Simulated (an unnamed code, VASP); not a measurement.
# V: VASP and the unnamed code over several settings

```
CELL_PARAMETERS angstrom
2.60429 0.00000 0.00000
-1.30215 2.25538 0.00000
0.00000 0.00000 4.72334
ATOMIC_POSITIONS crystal
V 0.33333 0.66667 0.25000
V 0.66667 0.33333 0.75000
```

Single points on this cell with VASP 6.6.1 and the unnamed code. Each row is one pair of runs. Alike in all rows: smearing: fermi-dirac, width 0.05 eV; VASP's potentials, cutoff: VASP PAW PBE potentials, release 64 (V_sv), 520 eV.

| level | spin | k mesh | unnamed code's potentials, cutoff | pressure (GPa), VASP | pressure (GPa), the unnamed code |
| --- | --- | --- | --- | --- | --- |
| PBEsol | collinear, zero start | 10 × 10 × 5 | unnamed-code PAW, 420 eV | -6.8 | -7.0 |
| PBEsol | collinear, typed start | 10 × 10 × 5 | unnamed-code PAW, 420 eV | -5.9 | -6.0 |
| r2SCAN | collinear, typed start | 12 × 12 × 6 | unnamed-code PAW, 500 eV | -2.6 | -3.2 |

Pressure (GPa): the two programs differ by at most 0.59.

Noted on the unnamed code's runs: the magnetic or orbital state may not be the lowest.

The hosts were shared, and the unnamed code was a development build.
